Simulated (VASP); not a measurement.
## Hf2NbI: single point with PBE

The system is Hf2NbI.

```
Hf Nb I
1.0
     3.50264    0.00000    0.00000
     0.00000    3.50264    0.00000
     0.00000    0.00000    7.69944
Hf Nb I
2 1 1
Direct
  0.00000 0.00000 0.69910
  0.00000 0.00000 0.30090
  0.50000 0.50000 0.50000
  0.50000 0.50000 0.00000
```

The cell was built from a structure type or drawn by symmetry, and may not be a known phase.

| Item | Value |
| --- | --- |
| Program | VASP 6.6.1 |
| Task | single point |
| Functional | PBE |
| Potentials or basis | VASP PAW PBE potentials, release 64 (Hf_pv, Nb_sv, I) |
| Cutoff | 520 eV |
| k mesh | 14 × 14 × 6 |
| Occupations | gaussian, width 0.1 eV |
| Spin | no spin polarisation |

| Quantity | Value |
| --- | --- |
| Pressure | -0.5 GPa |
| Largest force | 0.055 eV/Å |
| Band gap on the k mesh | zero (bands 20 and 21 overlap by 1.14 eV) |

Forces in eV/Å, atoms in the order of the input:
```
Hf   0.000  0.000 -0.055
Hf   0.000  0.000  0.055
Nb   0.000  0.000  0.000
I    0.000  0.000  0.000
```

Levels at points of the mesh, in eV from the Fermi level:
```tsv
k point	band 17	band 18	band 19	band 20	band 21	band 22	band 23	band 24
(0.00, 0.00, 0.00)	-2.46	-0.73	-0.49	0.57	0.82	0.82	1.48	2.04
(0.50, 0.00, 0.00)	-1.94	-0.96	-0.74	-0.57	-0.23	1.54	2.04	2.31
(0.50, 0.50, 0.00)	-0.84	-0.84	-0.15	-0.15	0.17	0.39	0.39	1.38
(0.00, 0.00, 0.50)	-2.65	-1.55	-0.66	0.57	0.84	0.84	1.24	1.48
(0.50, 0.00, 0.50)	-2.09	-0.93	-0.26	-0.08	0.96	1.13	1.42	2.15
(0.50, 0.50, 0.50)	-0.84	-0.74	-0.74	-0.60	-0.57	-0.16	1.35	1.35
```

Wall time 10 min on 1 thread of Intel(R) Xeon(R) Platinum 8488C (Sapphire Rapids), with other jobs on the host, peak memory 0.49 GiB.

Caveat: spin-orbit coupling is left out, which moves the levels of the heavy elements.
